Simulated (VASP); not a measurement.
Input of a VASP 6.6.1 run:

INCAR

```
PREC = Accurate
ENCUT = 520
EDIFF = 1E-7
ISMEAR = 0
SIGMA = 0.1
LREAL = F
LASPH = T
NELM = 60
ALGO = Normal
ISIF = 2
LWAVE = F
LCHARG = F
GGA = PE
NBANDS = 34
```

KPOINTS

```
regular mesh
0
Gamma
  4 4 2
```

POSCAR

```
InSe2
1.0
    3.9270757533     -0.0518420432      0.0414956638
   -0.0518420432      3.8601552368      0.0138576913
    0.1025565645      0.0342492945      9.6935395270
In Se
2 4
Direct
    0.0207369997      0.5039957392      0.7064070105
    0.5041949102      0.0298992359      0.2829245330
   -0.0061395236      0.5209272203      0.3768776956
    0.4822992083      0.0548078754      0.6293459235
   -0.0215138425     -0.0364804405      0.0043115832
    0.4989402611      0.4646776662     -0.0147760375
```

Potentials or basis: VASP PAW PBE potentials, release 64 (In_d, Se).

Run with:

```console
$ cat potpaw_PBE.64/In_d/POTCAR potpaw_PBE.64/Se/POTCAR > POTCAR
$ mpirun -np 1 vasp_std > vasp.out
```

Question: What does it give for the largest force?

Answer: 0.639 eV/Å.

Question: Estimate the band gap on the k mesh.

Answer: Zero (bands 25 and 26 overlap by 1.57 eV).

Question: Estimate the pressure.

Answer: 0.5 GPa.

Forces on the atoms (eV/Å):
```
In  -0.309  0.464 -0.130
In  -0.038  0.005  0.358
Se   0.102  0.114 -0.543
Se   0.327 -0.537  0.114
Se   0.293  0.016 -0.151
Se  -0.376 -0.062  0.353
```

Caveat: the k points lie up to 0.41 Å⁻¹ apart, too coarse for converged energies and pressures of a metal; spin-orbit coupling is left out, which moves the levels of the heavy elements.

The PBE single point behind this (6 atoms in its input) took 52 s of wall time on one MPI rank of Intel Xeon 6975P-C (Granite Rapids). The host was shared with other jobs, which can slow a run.
